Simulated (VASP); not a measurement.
Set up this calculation in VASP 6.6.1, as the native input.

| Item | Value |
| --- | --- |
| Task | single point |
| Functional | PBE |
| Potentials or basis | VASP PAW PBE potentials, release 64 (Mg, F) |
| Cutoff | 600 eV |
| k mesh | 6 × 6 × 6 |
| Occupations | gaussian, width 0.1 eV |
| Spin | no spin polarisation |
| Dipole correction | no |
| Further INCAR settings | ALGO = Normal; EDIFF = 1e-06; NBANDS = 15 |

The structure of MgF2 lies in POSCAR:

```
MgF2
1.0
    3.3397333070      0.0000000000      0.0000000000
   -1.6698666535      2.8922938858      0.0000000000
    0.0000000000      0.0000000000      3.4294058655
Mg F
1 2
Direct
    0.6666666667      0.3333333333      0.5000000000
    0.0000000000      0.0000000000      0.5000000000
    0.3333333333      0.6666666667      0.0000000000
```

The input as run:

INCAR

```
SYSTEM = MgF2
PREC = Accurate
ENCUT = 600
EDIFF = 1E-6
ISMEAR = 0
SIGMA = 0.1
LREAL = .False.
LASPH = .True.
NELM = 120
ALGO = Normal
ISIF = 2
LWAVE = .False.
LCHARG = .False.
GGA = PE
NBANDS = 15
GGA_COMPAT = .False.
```

KPOINTS

```
regular mesh
0
Gamma
  6 6 6
  0 0 0
```

Potentials or basis: VASP PAW PBE potentials, release 64 (Mg, F).

Launch:

```console
$ cat potpaw_PBE.64/Mg/POTCAR potpaw_PBE.64/F/POTCAR > POTCAR
$ mpirun -np 1 vasp_std > vasp.out
```

It gave:

```json
{
  "Pressure": "-0.8 GPa",
  "Band gap on the k mesh": "4.86 eV, indirect (least direct gap 4.89 eV)"
}
```

Run time: 28 s on 1 thread of Intel Xeon 8259CL (shared host), peak memory 0.16 GiB.
